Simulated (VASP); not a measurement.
# Cu in VASP: single point with PBE+U

Aim: the single point of Cu with PBE+U.

Everything below comes from runs of VASP 6.6.1. Logs are shortened: lines on timing, memory, paths and dates and some standing lists are left out, and cuts for length are marked.

## Step 1: The cell of the first run

The cell holds a slab with vacuum, 4 atoms: a = 2.567 Å, b = 2.567 Å, c = 19.287 Å, α = 90.00°, β = 90.00°, γ = 120.00°.

## Step 2: Single point, PBE+U

INCAR

```
SYSTEM = Cu
  PREC = Accurate
  ENCUT = 520
  EDIFF = 1E-6
  ISMEAR = -1
  SIGMA = 0.1
  LREAL = .FALSE.
  LASPH = .TRUE.
  NELM = 200
  ALGO = Normal
  ISIF = 2
  LWAVE = .FALSE.
  LCHARG = .TRUE.
  LMAXMIX = 4
  LDAU = .TRUE.
  LDAUTYPE = 2
  LDAUL = 2
  LDAUU = 3
  LDAUJ = 0
  LDAUPRINT = 1
  GGA = PE
  LELF = .TRUE.
  LVHAR = .TRUE.
  NBANDS = 30
  GGA_COMPAT = .FALSE.
  NELMDL = -8
```

KPOINTS

```
Automatic mesh
0
G
  8 8 1
  0 0 0
```

POSCAR

```
Cu
1.0
    2.5667980000      0.0000000000      0.0000000000
   -1.2833990000      2.2229120000      0.0000000000
    0.0000000000      0.0000000000     19.2873440000
Cu
4
Direct
    0.0000000000      0.0000000000      0.3388800000
    0.3333330000      0.6666670000      0.4451400000
    0.6666670000      0.3333330000      0.5546460000
    0.0000000000      0.0000000000      0.6631080000
```

Potentials or basis: VASP PAW PBE potentials, release 64 (Cu).

The run is started by

```console
$ cat potpaw_PBE.64/Cu/POTCAR > POTCAR
$ mpirun -np 1 vasp_std > vasp.out
```

OUTCAR:

```text
SYSTEM = Cu
   PREC = Accurate
   ENCUT = 520
   EDIFF = 1E-6
   ISMEAR = -1
   LREAL = .FALSE.
   LASPH = .TRUE.
   NELM = 200
   ISIF = 2
   GGA = PE
   NELMDL = -8

 ion  position               nearest neighbor table
   1  0.000  0.000  0.339-   2 2.53   2 2.53   2 2.53
   2  0.333  0.667  0.445-   1 2.53   1 2.53   1 2.53   3 2.58   3 2.58   3 2.58
   3  0.667  0.333  0.555-   4 2.56   4 2.56   4 2.56   2 2.58   2 2.58   2 2.58
   4  0.000  0.000  0.663-   3 2.56   3 2.56   3 2.56

  LATTYP: Found a hexagonal cell.
 ALAT       =     2.5667980000
 C/A-ratio  =     7.5141651193

  Lattice vectors:

 A1 = (   2.5667980000,   0.0000000000,   0.0000000000)
 A2 = (  -1.2833990000,   2.2229120000,   0.0000000000)
 A3 = (   0.0000000000,   0.0000000000,  19.2873440000)

Analysis of symmetry for initial positions (statically):
=====================================================================
 Subroutine PRICEL returns:
 Original cell was already a primitive cell.

 Routine SETGRP: Setting up the symmetry group for a
 hexagonal supercell.

 Subroutine GETGRP returns: Found  6 space group operations
 (whereof  6 operations were pure point group operations)
 out of a pool of 24 trial point group operations.

The static configuration has the point symmetry C_3v.

Analysis of symmetry for dynamics (positions and initial velocities):
=====================================================================
 Subroutine PRICEL returns:
 Original cell was already a primitive cell.

 Routine SETGRP: Setting up the symmetry group for a
 hexagonal supercell.

 Subroutine GETGRP returns: Found  6 space group operations
 (whereof  6 operations were pure point group operations)
 out of a pool of 24 trial point group operations.

[... 115 lines left out ...]
   angular momentum for each species LDAUL =     2
   U (eV)           for each species LDAUU =   3.0
   J (eV)           for each species LDAUJ =   0.0
   GGA     = PE    functional components
   LHFCALC =     F    Hartree Fock is set to
   AEXX    =    0.0000 exact exchange contribution
   IVDW    =     0    specifies the selected vdW correction
   LEPSILON=     F    determine dielectric tensor
   LRPA    =     F    only Hartree local field effects (RPA)
 non-spin polarized calculation
  energy-cutoff  :      520.00
  volume of cell :      110.05
 maximum number of plane-waves:      2988
 NGX is ok and might be reduce to    20

atom =   1  type =  1  l = 2

 onsite density matrix

spin component  1
[... 116 lines left out ...]
  o =  0.9232  v =  0.0000 -0.2567  0.0000 -0.0000  0.9665  0.0000  0.0000  0.0000  0.0000  0.0000      0.0000  0.0000  0.0000  0.0000  0.0000  0.0000  0.0000  0.0000  0.0000  0.0000
  o =  0.9232  v =  0.0000  0.0000  0.0000  0.0000  0.0000  0.0000 -0.2567  0.0000 -0.0000  0.9665      0.0000  0.0000  0.0000  0.0000  0.0000  0.0000  0.0000  0.0000  0.0000  0.0000
  o =  0.9232  v =  0.0000  0.0000  0.0000  0.0000  0.0000 -0.9665  0.0000  0.0000  0.2567  0.0000      0.0000  0.0000  0.0000  0.0000  0.0000  0.0000  0.0000  0.0000  0.0000  0.0000
  o =  0.9232  v = -0.9665  0.0000  0.0000  0.2567  0.0000  0.0000  0.0000  0.0000  0.0000  0.0000      0.0000  0.0000  0.0000  0.0000  0.0000  0.0000  0.0000  0.0000  0.0000  0.0000
  o =  0.9364  v =  0.0000  0.0000  1.0000 -0.0000 -0.0000  0.0000  0.0000  0.0000  0.0000  0.0000      0.0000  0.0000  0.0000  0.0000  0.0000  0.0000  0.0000  0.0000  0.0000  0.0000
  o =  0.9364  v =  0.0000  0.0000  0.0000  0.0000  0.0000  0.0000  0.0000  1.0000 -0.0000 -0.0000      0.0000  0.0000  0.0000  0.0000  0.0000  0.0000  0.0000  0.0000  0.0000  0.0000
  o =  0.9376  v =  0.0000 -0.9665  0.0000  0.0000 -0.2567  0.0000  0.0000  0.0000  0.0000  0.0000      0.0000  0.0000  0.0000  0.0000  0.0000  0.0000  0.0000  0.0000  0.0000  0.0000
  o =  0.9376  v =  0.0000  0.0000  0.0000  0.0000  0.0000  0.0000 -0.9665  0.0000  0.0000 -0.2567      0.0000  0.0000  0.0000  0.0000  0.0000  0.0000  0.0000  0.0000  0.0000  0.0000
  o =  0.9376  v = -0.2567  0.0000 -0.0000 -0.9665 -0.0000  0.0000  0.0000  0.0000  0.0000  0.0000      0.0000  0.0000  0.0000  0.0000  0.0000  0.0000  0.0000  0.0000  0.0000  0.0000
  o =  0.9376  v =  0.0000  0.0000  0.0000  0.0000  0.0000 -0.2567  0.0000 -0.0000 -0.9665 -0.0000      0.0000  0.0000  0.0000  0.0000  0.0000  0.0000  0.0000  0.0000  0.0000  0.0000

 number of electron      44.0000002 magnetization

 Free energy of the ion-electron system (eV)
  ---------------------------------------------------
  ext. energy  EPLUGINS =         0.00000000
  ---------------------------------------------------
  free energy    TOTEN  =        -9.80629379 eV

  energy without entropy =       -9.75358654  energy(sigma->0) =       -9.77994017

 E-fermi :   0.5152     XC(G=0):  -6.3870

 val. band max:        0.3449218623   @ k =   0.3750   0.1250   0.0000
 cond. band min:       0.5355316336   @ k =   0.5000   0.0000   0.0000
 fundamental gap:      0.1906097713
 Fermi energy:         0.5151661683

 k-point     1 :       0.0000    0.0000    0.0000
  band No.  band energies     occupation
      1      -7.9200      2.00000
      2      -6.7648      2.00000
      3      -5.2572      2.00000
      4      -4.7359      2.00000
      5      -2.9341      2.00000
      6      -2.9144      2.00000
[... 319 lines left out ...]
     29       8.5938      0.00000
     30       9.0788      0.00000

------------------------ aborting loop because EDIFF is reached ----------------------------------------

  FORCE on cell =-STRESS in cart. coord.  units (eV):
  Direction    XX          YY          ZZ          XY          YZ          ZX
  --------------------------------------------------------------------------------------
  -------------------------------------------------------------------------------------
  Total       -0.8610337     -0.8610335     -0.4685660      0.0000000      0.0000000      0.0000000
  in kB      -12.5355770    -12.5355739     -6.8217365      0.0000000      0.0000000      0.0000000
  external PRESSURE =     -10.6309624 kB  Pullay stress =       0.0000000 kB

 VOLUME and BASIS-vectors are now :
 -----------------------------------------------------------------------------
  energy-cutoff  :      520.00
  volume of cell :      110.05
      direct lattice vectors                 reciprocal lattice vectors
     2.566798000  0.000000000  0.000000000     0.389590455  0.224930182  0.000000000
    -1.283399000  2.222912000  0.000000000     0.000000000  0.449860363  0.000000000
     0.000000000  0.000000000 19.287344000     0.000000000  0.000000000  0.051847471

 POSITION                                       TOTAL-FORCE (eV/Angst)
 -----------------------------------------------------------------------------------
      0.00000      0.00000      6.53610         0.000000     -0.000000     -0.071790
     -0.00000      1.48194      8.58557        -0.000000      0.000000      0.296389
      1.28340      0.74097     10.69765         0.000000      0.000000     -0.165121
      0.00000      0.00000     12.78959         0.000000     -0.000000     -0.059479
 -----------------------------------------------------------------------------------
    total drift:                               -0.000001      0.000001      0.000523

  FREE ENERGIE OF THE ION-ELECTRON SYSTEM (eV)
  ---------------------------------------------------
  free  energy   TOTEN  =        -9.8062937910 eV

  energy  without entropy=       -9.7535865420  energy(sigma->0) =       -9.77994017
```

OSZICAR:

```text
N       E                     dE             d eps       ncg     rms          rms(c)
DAV:   1     0.365600246838E+03    0.36560E+03   -0.20019E+04   600   0.200E+03
DAV:   2     0.232124723781E+02   -0.34239E+03   -0.32958E+03   600   0.364E+02
DAV:   3    -0.105912593854E+02   -0.33804E+02   -0.32508E+02   678   0.164E+02
[... 18 lines left out ...]
DAV:  22    -0.980627025000E+01   -0.42401E-04   -0.48673E-06   630   0.620E-02    0.221E-03
DAV:  23    -0.980628489113E+01   -0.14641E-04   -0.83338E-07   476   0.204E-02    0.680E-04
DAV:  24    -0.980629202201E+01   -0.71309E-05   -0.26446E-07   428   0.857E-03    0.683E-04
DAV:  25    -0.980629355488E+01   -0.15329E-05   -0.10723E-07   396   0.782E-03    0.136E-04
DAV:  26    -0.980629379097E+01   -0.23609E-06   -0.29836E-08   378   0.312E-03
   1 F= -.98062938E+01 E0= -.97799402E+01  d E =-.527072E-01
```

Wall time 90 s (1 thread of Intel Xeon 8481C, shared host); peak memory 0.23 GiB.

Results:

| Item | Value |
| --- | --- |
| Free energy | -9.8063 eV |
| Largest force | 0.296 eV/Å |
| Band gap on the k mesh | zero (bands 22 and 23 overlap by 4.82 eV) |

Forces in eV/Å, atoms in the order of the input:
```
Cu   0.000  0.000 -0.072
Cu   0.000  0.000  0.296
Cu   0.000  0.000 -0.165
Cu   0.000  0.000 -0.059
```

Eigenvalues of the final occupation matrices:
| site | spin | trace | eigenvalues |
| --- | --- | --- | --- |
| site 1 d | 1 | 4.66 | 0.92 0.92 0.94 0.94 0.94 |
| site 1 d | 2 | 4.66 | 0.92 0.92 0.94 0.94 0.94 |
| site 2 d | 1 | 4.65 | 0.92 0.93 0.93 0.94 0.94 |
| site 2 d | 2 | 4.65 | 0.92 0.93 0.93 0.94 0.94 |
| site 3 d | 1 | 4.65 | 0.92 0.93 0.93 0.94 0.94 |
| site 3 d | 2 | 4.65 | 0.92 0.93 0.93 0.94 0.94 |
| site 4 d | 1 | 4.66 | 0.92 0.92 0.94 0.94 0.94 |
| site 4 d | 2 | 4.66 | 0.92 0.92 0.94 0.94 0.94 |

Caveat: there is no dipole correction, which matters where the two faces differ; U without spin polarisation on a metal has little footing; the U is typed as a test and isn't derived for this compound.

The gap in the log of VASP goes by the Fermi energy; the results here count the filled bands.